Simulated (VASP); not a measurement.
Input of a VASP 6.6.1 run:

The input POSCAR:

```
NaCl
1.0
    0.0000000000      2.8537312100      2.8537312100
    2.8537312100      0.0000000000      2.8537312100
    2.8537312100      2.8537312100      0.0000000000
Na Cl
1 1
Direct
    0.0000000000      0.0000000000      0.0000000000
    0.5000000000      0.5000000000      0.5000000000
```

INCAR.step1

```
SYSTEM = NaCl
PREC = Accurate
ENCUT = 550
ISMEAR = -1
SIGMA = 0.1
LREAL = .FALSE.
LASPH = .TRUE.
NELM = 120
NBANDS = 14
GGA = PE
ALGO = Normal
EDIFF = 1E-5
LWAVE = .TRUE.
LCHARG = .FALSE.
GGA_COMPAT = .FALSE.
```

File INCAR.step2:

```
SYSTEM = NaCl
PREC = Accurate
ENCUT = 550
EDIFF = 1E-6
ISMEAR = -1
SIGMA = 0.1
LREAL = .FALSE.
LASPH = .TRUE.
NELM = 120
ALGO = Normal
ISIF = 2
LWAVE = .FALSE.
LCHARG = .FALSE.
METAGGA = R2SCAN
LMIXTAU = .TRUE.
NBANDS = 14
ISTART = 1
GGA_COMPAT = .FALSE.
```

Contents of KPOINTS:

```
Automatic mesh
0
G
  8 8 8
  0 0 0
```

Potentials or basis: VASP PAW PBE potentials, release 64 (Na_pv, Cl).

Run with:

```console
$ cat potpaw_PBE.64/Na_pv/POTCAR potpaw_PBE.64/Cl/POTCAR > POTCAR
$ cp INCAR.step1 INCAR
$ mpirun -np 1 vasp_std > vasp.out
$ cp INCAR.step2 INCAR
$ mpirun -np 1 vasp_std > vasp.out
```

**Question.** What does it give for the pressure?

**Answer.** -1.5 GPa.

**Question.** What does it give for the band gap on the k mesh?

**Answer.** 5.78 eV.

Caveat: the PAW data sets were made with another functional, which shifts forces and pressure a little. r2SCAN opens gaps a little over a GGA but as a rule still falls short of measured ones.

Timing: the r2SCAN single point behind this (2 atoms in its input) took 96 s (wall time) on one MPI rank of Intel Xeon 8481C. The host was shared with other jobs.
